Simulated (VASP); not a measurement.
# Ir (Fd-3m) in VASP: notebook, part 2 of 2

VASP 6.6.1. The steps go on from the part before.

### Step 3. Single point, PBE

Input file INCAR:

```
PREC = Accurate ; ENCUT = 520
EDIFF = 1E-6 ; ISMEAR = -1
SIGMA = 0.05 ; LREAL = False
LASPH = True ; NELM = 100
ALGO = Normal ; ISIF = 2
LWAVE = False ; LCHARG = False
GGA = PE ; NBANDS = 16
```

Input file KPOINTS:

```
Automatic mesh
0
Gamma
  12 12 12
```

Input file POSCAR:

```
Ir
1.0
    0.0000000000      2.7838723031      2.7838723031
    2.7838723031      0.0000000000      2.7838723031
    2.7838723031      2.7838723031      0.0000000000
Ir
2
Direct
    0.0000000000      0.0000000000      0.0000000000
    0.2500000000      0.2500000000      0.2500000000
```

Potentials or basis: VASP PAW PBE potentials, release 64 (Ir).

Run with:

```sh
> cat potpaw_PBE.64/Ir/POTCAR > POTCAR
> mpirun -np 1 vasp_std > vasp.out
```

OUTCAR:

```text
PREC = Accurate
   ENCUT = 520
   EDIFF = 1E-6
   ISMEAR = -1
   LREAL = False
   LASPH = True
   NELM = 100
   ISIF = 2
   GGA = PE

 ion  position               nearest neighbor table
   1  0.000  0.000  0.000-   2 2.41   2 2.41   2 2.41   2 2.41
   2  0.250  0.250  0.250-   1 2.41   1 2.41   1 2.41   1 2.41

  LATTYP: Found a face centered cubic cell.
 ALAT       =     5.5677446062

  Lattice vectors:

 A1 = (   0.0000000000,   2.7838723031,   2.7838723031)
 A2 = (   2.7838723031,   0.0000000000,   2.7838723031)
 A3 = (   2.7838723031,   2.7838723031,   0.0000000000)

Analysis of symmetry for initial positions (statically):
=====================================================================
 Subroutine PRICEL returns:
 Original cell was already a primitive cell.

 Routine SETGRP: Setting up the symmetry group for a
 face centered cubic supercell.

 Subroutine GETGRP returns: Found 48 space group operations
 (whereof 24 operations were pure point group operations)
 out of a pool of 48 trial point group operations.

The static configuration has the point symmetry T_d .
[... 156 lines left out ...]
  ---------------------------------------------------
  ext. energy  EPLUGINS =         0.00000000
  ---------------------------------------------------
  free energy    TOTEN  =       -15.71541333 eV

  energy without entropy =      -15.69963339  energy(sigma->0) =      -15.70752336

 E-fermi :   5.1839     XC(G=0): -11.1620

 val. band max:        5.1408678423   @ k =   0.4167   0.3333   0.0000
 cond. band min:       5.2186331436   @ k =  -0.3333   0.3333   0.0000
 fundamental gap:      0.0777653013
 Fermi energy:         5.1839313920

 k-point     1 :       0.0000    0.0000    0.0000
  band No.  band energies     occupation
      1      -2.7819      2.00000
      2       0.1549      2.00000
      3       0.1549      2.00000
      4       0.5399      2.00000
      5       0.5399      2.00000
      6       0.5399      2.00000
[... 433 lines left out ...]
      3       0.0135      2.00000
      4       0.3218      2.00000
      5       0.8699      2.00000
      6       1.2400      2.00000
[... 8 lines left out ...]
     15      15.2734      0.00000
     16      19.0613      0.00000

 [... further k-points ...]
[... 5 lines left out ...]
  --------------------------------------------------------------------------------------
  -------------------------------------------------------------------------------------
  Total       -0.1010475     -0.1010475     -0.1010475      0.0000000      0.0000000      0.0000000
  in kB       -3.7519587     -3.7519587     -3.7519587      0.0000000      0.0000000      0.0000000
  external PRESSURE =      -3.7519587 kB  Pullay stress =       0.0000000 kB

 VOLUME and BASIS-vectors are now :
 -----------------------------------------------------------------------------
  energy-cutoff  :      520.00
  volume of cell :       43.15
      direct lattice vectors                 reciprocal lattice vectors
     0.000000000  2.783872303  2.783872303    -0.179605939  0.179605939  0.179605939
     2.783872303  0.000000000  2.783872303     0.179605939 -0.179605939  0.179605939
     2.783872303  2.783872303  0.000000000     0.179605939  0.179605939 -0.179605939

 POSITION                                       TOTAL-FORCE (eV/Angst)
 -----------------------------------------------------------------------------------
      0.00000      0.00000      0.00000         0.000000      0.000000     -0.000000
      1.39194      1.39194      1.39194        -0.000000     -0.000000      0.000000
 -----------------------------------------------------------------------------------
    total drift:                                0.000000     -0.000000      0.000000

  FREE ENERGIE OF THE ION-ELECTRON SYSTEM (eV)
  ---------------------------------------------------
  free  energy   TOTEN  =       -15.7154133252 eV

  energy  without entropy=      -15.6996333850  energy(sigma->0) =      -15.70752336
```

OSZICAR:

```text
N       E                     dE             d eps       ncg     rms          rms(c)
DAV:   1     0.141813342186E+03    0.14181E+03   -0.79560E+03  2304   0.104E+03
DAV:   2    -0.119913431730E+02   -0.15380E+03   -0.13539E+03  2320   0.287E+02
DAV:   3    -0.166255696623E+02   -0.46342E+01   -0.45658E+01  3016   0.587E+01
DAV:   4    -0.166731637556E+02   -0.47594E-01   -0.47585E-01  2640   0.552E+00
DAV:   5    -0.166744531946E+02   -0.12894E-02   -0.12894E-02  3160   0.931E-01    0.143E+01
DAV:   6    -0.158291092312E+02    0.84534E+00   -0.15987E+00  3136   0.143E+01    0.555E+00
DAV:   7    -0.157319600204E+02    0.97149E-01   -0.17108E-01  3304   0.406E+00    0.211E+00
DAV:   8    -0.157155369175E+02    0.16423E-01   -0.16020E-02  2592   0.932E-01    0.269E-01
DAV:   9    -0.157153730157E+02    0.16390E-03   -0.51765E-04  2800   0.177E-01    0.361E-02
DAV:  10    -0.157154141828E+02   -0.41167E-04   -0.36918E-05  2968   0.435E-02    0.579E-03
DAV:  11    -0.157154133252E+02    0.85756E-06   -0.20443E-06  2656   0.148E-02
   1 F= -.15715413E+02 E0= -.15707523E+02  d E =-.157799E-01
```

stdout:

```text
POSCAR found type information on POSCAR Ir
 POSCAR found :  1 types and       2 ions
 scaLAPACK will be used
 LDA part: xc-table for (Slater+PW92), standard interpolation
 POSCAR, INCAR and KPOINTS ok, starting setup
 FFT: planning ... GRIDC
 FFT: planning ... GRID_SOFT
 FFT: planning ... GRID
 WAVECAR not read
 entering main loop
```

Run time: 72 s. Hardware: 1 thread of Intel Xeon 8259CL, shared host; peak memory 0.2 GiB.

What came out:

```yaml
Free_energy: -15.7154 eV
Pressure: -0.4 GPa
Band_gap_on_the_k_mesh: zero (bands 9 and 10 overlap by 1.50 eV)
```

Levels at points of the mesh, in eV from the Fermi level:
| k point | band 5 | band 6 | band 7 | band 8 | band 9 | band 10 | band 11 | band 12 | band 13 | band 14 |
| --- | --- | --- | --- | --- | --- | --- | --- | --- | --- | --- |
| (0.00, 0.00, 0.00) | -4.64 | -4.64 | -1.74 | -1.74 | -1.74 | 0.77 | 0.77 | 10.85 | 10.94 | 12.45 |
| (0.50, 0.00, 0.00) | -4.66 | -4.66 | -1.92 | -1.00 | -1.00 | 0.24 | 0.24 | 1.44 | 8.71 | 8.71 |
| (0.50, 0.50, 0.00) | -3.65 | -3.65 | -2.45 | -2.45 | 0.57 | 0.57 | 1.95 | 1.95 | 3.75 | 3.75 |

Caveat: spin-orbit coupling is left out, which moves the levels of the heavy elements.

### Step 4. Relaxation of cell and atoms, PBE

This run uses another cell than the first one, of 25.58 Å³/atom.

Input file INCAR:

```
SYSTEM = Ir
PREC     = Accurate       ! precision mode
ENCUT    = 600            ! plane-wave cutoff, eV
EDIFF    = 1E-7           ! SCF threshold, eV
ISMEAR   = -1             ! smearing method
SIGMA    = 0.05           ! smearing width, eV
LREAL    = .False.        ! projectors in reciprocal space
LASPH    = .True.         ! aspherical terms in the spheres
NELM     = 100            ! most SCF steps
ALGO     = Normal         ! electronic algorithm
ISIF     = 3              ! what is computed and relaxed
LWAVE    = .False.        ! write WAVECAR
LCHARG   = .False.        ! write CHGCAR
GGA      = PE             ! functional
IBRION   = 2              ! ionic algorithm
NSW      = 100            ! ionic steps
EDIFFG   = -0.005         ! ionic threshold
```

Input file KPOINTS:

```
regular mesh
0
Gamma
  12 12 12
  0 0 0
```

Input file POSCAR:

```
Ir
1.0
    0.0000000000      2.9465930339      2.9465930339
    2.9465930339      0.0000000000      2.9465930339
    2.9465930339      2.9465930339      0.0000000000
Ir
2
Direct
    0.0000000000      0.0000000000      0.0000000000
    0.2500000000      0.2500000000      0.2500000000
```

Run with:

```sh
> cat potpaw_PBE.64/Ir/POTCAR > POTCAR
> mpirun -np 1 vasp_std > vasp.out
```

Wall time 5.5 min (1 thread of Intel Xeon 8259CL, shared host); peak memory 0.26 GiB.

Results (log left out):

- Free energy: -15.7159 eV
- Relaxed volume: 21.53 Å³/atom
- Relaxed cell: a = 3.934 Å, b = 3.934 Å, c = 3.934 Å, α = 60.00°, β = 60.00°, γ = 60.00°
- Space group after relaxing (to 0.1 Å): Fd-3m (No. 227)
- Pressure after relaxing: 0.0 GPa
- Band gap on the k mesh: zero (bands 9 and 10 overlap by 1.51 eV)

Final structure:
```
Ir
1.0
     0.00000    2.78203    2.78203
     2.78203    0.00000    2.78203
     2.78203    2.78203    0.00000
Ir
2
Direct
  0.00000 0.00000 0.00000
  0.25000 0.25000 0.25000
```

Levels at points of the mesh, in eV from the Fermi level:
```tsv
k point	band 6	band 7	band 8	band 9	band 10	band 11	band 12	band 13
(0.00, 0.00, 0.00)	-4.65	-1.74	-1.74	-1.74	0.78	0.78	10.86	10.94
(0.50, 0.00, 0.00)	-4.67	-1.93	-1.01	-1.01	0.24	0.24	1.44	8.72
(0.50, 0.50, 0.00)	-3.66	-2.46	-2.46	0.57	0.57	1.96	1.96	3.75
```

Caveat: the volume moved by over 15 % at a fixed basis, so the end points are rough; spin-orbit coupling is left out, which moves the levels of the heavy elements.

The gap in the log of VASP goes by the Fermi energy; the results here count the filled bands.